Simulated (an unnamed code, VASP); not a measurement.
# One calculation of Mg3Te2O, two programs

```
CELL_PARAMETERS angstrom
5.27215 0.00000 0.00000
-2.63608 4.56582 0.00000
0.00000 0.00000 9.57413
ATOMIC_POSITIONS crystal
Mg 0.00000 0.00000 0.19603
Mg 0.00000 0.00000 0.80397
Mg 0.00000 0.00000 0.50000
Te 0.33333 0.66667 0.00000
Te 0.66667 0.33333 0.00000
O 0.00000 0.00000 0.00000
```

Alike in both runs: functional PBE; k mesh 6 × 6 × 2; occupations gaussian, width 0.1 eV; no spin polarisation.

The unnamed code relaxed the structure, and its values are those at the end. VASP's run is a single point on that final structure, the one shown.

```csv
,VASP,unnamed code
version,VASP 6.6.1,unnamed code
potentials or method,"VASP PAW PBE potentials, release 64 (Mg, Te, O)","scalar-relativistic, plane waves, PAW"
plane-wave cutoff (eV),520,420
valence electrons in the cell,24,68
```

VASP gave:

| Item | Value |
| --- | --- |
| gap on the k mesh at the Fermi level (eV) | none |
| pressure (GPa) | -0.1 |
| rms of the force components (eV/Å) | 0.006 |

Task: Estimate the unnamed code's values.

Result: gap on the k mesh at the Fermi level (eV): none; pressure (GPa): 0.0; rms of the force components (eV/Å): 0.000.

A gap of «none» marks a metal or a gap that the smearing closes. VASP's potentials hold 24 valence electrons a cell and the unnamed code's 68, so a difference there can come from the potentials and not from the codes.

Neither program's run includes spin-orbit coupling.

Cost of the runs:

|  | unnamed code | VASP |
| --- | --- | --- |
| wall time | 126 s | not given |
| run on | 1 thread | 1 core |
| processor | Intel Xeon at 2.5 GHz (Skylake/Cascade Lake) | Intel Xeon 6975P-C (Granite Rapids) |
| launch command | `dft run input.yaml --threads 1 --pin off --max-ram 2560MiB --backend cpu --events-out ev --progress --plain --runs-dir out` | `mpirun -np 1 vasp_std > vasp.out` |

Each run was timed once on a shared host, so it is rough. The unnamed code's time covers its whole relaxation, of 11 steps. The unnamed code was a development build. These times show the scale of the cost.
